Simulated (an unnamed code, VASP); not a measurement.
One calculation of Sc5Al, two programs

INCAR

```
SYSTEM = Sc5Al
ALGO = Normal ; EDIFF = 1E-6
ENCUT = 520 ; GGA = PE
ISIF = 2 ; ISMEAR = 0
LASPH = .True. ; LCHARG = .False.
LREAL = .False. ; LWAVE = .False.
NBANDS = 38 ; NELM = 100
PREC = Accurate ; SIGMA = 0.1
```

KPOINTS

```
k-points
0
Gamma
  6 6 2
  0 0 0
```

File POSCAR:

```
Sc5Al
1.0
    3.2518100000      0.0000000000      0.0000000000
    0.0000000000      3.2518100000      0.0000000000
    0.0000000000      0.0000000000     13.0465348000
Sc Al
5 1
Direct
    0.0000000000      0.0000000000      0.6434030000
    0.5000000000      0.5000000000      0.8223780000
    0.0000000000      0.0000000000      0.0000000000
    0.5000000000      0.5000000000      0.1776220000
    0.0000000000      0.0000000000      0.3565970000
    0.5000000000      0.5000000000      0.5000000000
```

Input for the unnamed code:

```yaml
crystal:
  lattice:
    - [3.25181, 0.0, 0.0]
    - [0.0, 3.25181, 0.0]
    - [0.0, 0.0, 13.0465348]
  atoms:
    - { symbol: Sc, position: [0.0, 0.0, 0.643403] }
    - { symbol: Sc, position: [0.5, 0.5, 0.822378] }
    - { symbol: Sc, position: [0.0, 0.0, 0.0] }
    - { symbol: Sc, position: [0.5, 0.5, 0.177622] }
    - { symbol: Sc, position: [0.0, 0.0, 0.356597] }
    - { symbol: Al, position: [0.5, 0.5, 0.5] }
basis:
  ecutwfc: 420
kpoints:
  mp_grid: { grid: [6, 6, 2] }
hamiltonian:
  xc: pbe
scf:
  occupations: { method: gaussian, width: 0.1 }
  lower_state_search: "off"
output:
  forces: true
  stress: true
  eigenvalues: true
```

Alike in both runs: task single point; functional PBE; k mesh 6 × 6 × 2; occupations gaussian, width 0.1 eV; no spin polarisation.

```csv
,VASP,unnamed code
version,VASP 6.6.1,unnamed code
potentials or method,"VASP PAW PBE potentials, release 64 (Sc_sv, Al)","scalar-relativistic, plane waves, PAW"
plane-wave cutoff (eV),520,420
valence electrons in the cell,58,58
```

```tsv
	VASP	unnamed code	unnamed code less VASP
gap on the k mesh at the Fermi level (eV)	none	none	-
pressure (GPa)	0.1	0.0	-0.05
traceless stress, the component that is largest in VASP (GPa)	0.11	0.10	-0.008
rms of the force components (eV/Å)	0.005	0.004	-0.0009
```

Atom by atom the forces differ by 0.001 eV/Å (rms over components). A gap of «none» marks a metal or a gap that the smearing closes.

Time and hardware:

- unnamed code: 1.4 s of wall time on 4 threads of an Arm Neoverse V2, started by `dft run input.yaml --threads 4 --pin off --max-ram 8192MiB --backend cpu --events-out ev --progress --plain --runs-dir out`.

Each time is that of a single run on a host shared with other jobs, which can slow it. A time includes anything else that the run computed. The unnamed code was a development build. These times show the scale of the cost.
